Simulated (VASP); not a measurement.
Set up this calculation in VASP 6.6.1, as the native input.

| Quantity | Value |
| --- | --- |
| Task | single point |
| Functional | r2SCAN |
| Potentials or basis | VASP PAW PBE potentials, release 64 (Ba_sv, Ti_sv, O) |
| Cutoff | 520 eV |
| k mesh | 4 × 7 × 7 |
| Occupations | fermi-dirac, width 0.1 eV |
| Spin | no spin polarisation |
| Dipole correction | no |
| Further INCAR settings | ALGO = Normal; EDIFF = 1e-07; NBANDS = 51 |

BaTiO3:

```
CELL_PARAMETERS angstrom
-7.92048 0.00000 0.00000
0.00000 -2.82118 2.83117
0.00000 2.82118 2.83117
ATOMIC_POSITIONS crystal
Ba 0.00000 0.00000 0.00000
Ba 0.50000 0.00000 0.00000
Ti 0.25000 0.51700 0.51700
Ti 0.75000 0.51700 0.51700
O 0.00000 0.48900 0.48900
O 0.50000 0.48900 0.48900
O 0.25000 0.99233 0.50453
O 0.75000 0.99233 0.50453
O 0.25000 0.50453 0.99233
O 0.75000 0.50453 0.99233
```

One way to write it, as run:

POSCAR

```
BaTiO3
1.0
   -7.9204790200      0.0000000000      0.0000000000
    0.0000000000     -2.8211784500      2.8311715300
    0.0000000000      2.8211784500      2.8311715300
Ba Ti O
2 2 6
Direct
    0.0000000000      0.0000000000      0.0000000000
    0.5000000000      0.0000000000      0.0000000000
    0.2500000000      0.5170000000      0.5170000000
    0.7500000000      0.5170000000      0.5170000000
    0.0000000000      0.4890000000      0.4890000000
    0.5000000000      0.4890000000      0.4890000000
    0.2500000000      0.9923300000      0.5045300000
    0.7500000000      0.9923300000      0.5045300000
    0.2500000000      0.5045300000      0.9923300000
    0.7500000000      0.5045300000      0.9923300000
```

INCAR.step1

```
SYSTEM = BaTiO3
  PREC = Accurate
  ENCUT = 520
  ISMEAR = -1
  SIGMA = 0.1
  LREAL = .FALSE.
  LASPH = .TRUE.
  NELM = 60
  NBANDS = 51
  GGA = PE
  ALGO = Normal
  EDIFF = 1E-4
  LWAVE = .TRUE.
  LCHARG = .FALSE.
```

INCAR.step2

```
SYSTEM = BaTiO3
  PREC = Accurate
  ENCUT = 520
  EDIFF = 1E-7
  ISMEAR = -1
  SIGMA = 0.1
  LREAL = .FALSE.
  LASPH = .TRUE.
  NELM = 60
  ALGO = Normal
  ISIF = 2
  LWAVE = .FALSE.
  LCHARG = .FALSE.
  METAGGA = R2SCAN
  LMIXTAU = .TRUE.
  NBANDS = 51
  ISTART = 1
```

KPOINTS

```
regular mesh
0
G
  4 7 7
  0 0 0
```

Potentials or basis: VASP PAW PBE potentials, release 64 (Ba_sv, Ti_sv, O).

Launch:

```sh
$ cat potpaw_PBE.64/Ba_sv/POTCAR potpaw_PBE.64/Ti_sv/POTCAR potpaw_PBE.64/O/POTCAR > POTCAR
$ cp INCAR.step1 INCAR
$ mpirun -np 1 vasp_std > vasp.out
$ cp INCAR.step2 INCAR
$ mpirun -np 1 vasp_std > vasp.out
```

It gave:

```json
{
 "Pressure": "4.6 GPa",
 "Largest force": "0.280 eV/Å",
 "Band gap on the k mesh": "2.38 eV"
}
```

Caveat: the cell stands under pressure; the PAW data sets were made with another functional, which shifts forces and pressure a little; spin-orbit coupling is left out, which moves the levels of the heavy elements.

Run time: 11 min on 1 thread of Intel(R) Xeon(R) Platinum 8488C (Sapphire Rapids) (shared host), peak memory 0.42 GiB.
